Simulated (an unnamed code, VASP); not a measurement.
Two plane-wave programs on WS3

```xyz
4
Lattice="3.9432 0.0000 0.0000 0.0000 3.9432 0.0000 0.0000 0.0000 3.9432" Properties=species:S:1:pos:R:3 pbc="T T T"
W     0.0000    0.0000    0.0000
S     0.0000    1.9716    1.9716
S     1.9716    0.0000    1.9716
S     1.9716    1.9716    0.0000
```

Alike in both runs: functional PBE; k mesh 12 × 12 × 12; occupations gaussian, width 0.1 eV; collinear spin.

The unnamed code relaxed the structure, and its values are those at the end. VASP's run is a single point on that final structure, the one shown.

|  | VASP | unnamed code |
| --- | --- | --- |
| version | VASP 6.6.1 | unnamed code |
| potentials or method | VASP PAW PBE potentials, release 64 (W_sv, S) | scalar-relativistic, plane waves, PAW |
| plane-wave cutoff (eV) | 520 | 420 |
| valence electrons in the cell | 32 | 32 |

```tsv
	VASP	unnamed code	unnamed code less VASP
gap on the k mesh at the Fermi level (eV)	none	none	-
pressure (GPa)	-1.1	0.0	+1.11
net moment per atom (μB)	0.00	0.25	+0.248
size of the moment on the site where the two differ most (μB)	0.00	0.83	+0.829
```

The net moments are unlike, so the other rows may belong to different states. Site moments also hang on the region over which each program counts them. A gap of «none» marks a metal or a gap that the smearing closes.

Spin-orbit coupling is off throughout.

Cost of the runs:

|  | unnamed code | VASP |
| --- | --- | --- |
| wall time | 76 s | not given |
| run on | 1 thread | 1 core |
| processor | Arm Neoverse V2 | Intel Xeon 8259CL |
| launch command | `dft run input.yaml --threads 1 --pin off --max-ram 2560MiB --backend cpu --events-out ev --progress --plain --runs-dir out` | `mpirun -np 1 vasp_std > vasp.out` |

Each run was timed once on a shared host, so it is rough. The unnamed code's time covers its whole relaxation, of 4 steps. The unnamed code was a development build. These times show the scale of the cost.
